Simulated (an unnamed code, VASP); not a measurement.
**Two plane-wave programs on NbN**

```
Nb N
1.0
     6.20116    0.00000    0.00000
    -3.10058    5.37036    0.00000
     0.00000    0.00000   24.73463
Nb N
12 12
Cartesian
  0.0000 1.7901 8.0000
  -1.5503 4.4753 8.0000
  3.1006 1.7901 8.0000
  1.5503 4.4753 8.0000
  1.5503 2.6852 10.5316
  3.1006 0.0000 10.5316
  -1.5503 2.6852 10.5316
  0.0000 0.0000 10.5316
  3.1010 3.4966 12.9556
  4.6518 0.8369 13.3997
  0.0015 3.4945 12.9654
  1.5516 0.8391 13.4042
  1.5503 0.8951 9.2658
  0.0000 3.5802 9.2658
  4.6509 0.8951 9.2658
  3.1006 3.5802 9.2658
  3.1003 1.6816 11.7854
  1.5488 4.5758 11.7837
  0.0006 1.6836 11.7861
  -1.5481 4.5755 11.7839
  -1.5492 2.6539 14.0376
  0.0005 -0.0534 14.1463
  1.5503 2.6554 14.0431
  3.1019 -0.0542 14.1476
```

Alike in both runs: task single point; functional PBE; dispersion D3(BJ); k mesh 4 × 4 × 1; occupations gaussian, width 0.1 eV; no spin polarisation.

|  | VASP | unnamed code |
| --- | --- | --- |
| version | VASP 6.6.1 | unnamed code |
| potentials or method | VASP PAW PBE potentials, release 64 (Nb_sv, N) | scalar-relativistic, plane waves, PAW |
| plane-wave cutoff (eV) | 520 | 420 |
| valence electrons in the cell | 216 | 216 |

VASP gave:

```
gap on the k mesh at the Fermi level (eV) : none
rms of the force components (eV/Å)        : 0.366
```

Q: What did the unnamed code give for the same quantities?

A: gap on the k mesh at the Fermi level (eV): none; rms of the force components (eV/Å): 0.364.

A gap of «none» marks a metal or a gap that the smearing closes.

Cost of the runs:

|  | VASP | unnamed code |
| --- | --- | --- |
| wall time | not given | 7.4 s |
| run on | 1 core | 4 threads |
| processor | Intel Xeon 6975P-C (Granite Rapids) | AMD EPYC 9R45 (Zen 5) |
| launch command | `mpirun -np 1 vasp_std > vasp.out` | `dft run input.yaml --threads 4 --pin off --max-ram 12288MiB --backend cpu --events-out ev --progress --plain --runs-dir out` |

Each time is that of a single run on a shared host, so it is rough. A run may also have computed things that aren't shown. The unnamed code was a development build. These times show the scale of the cost.
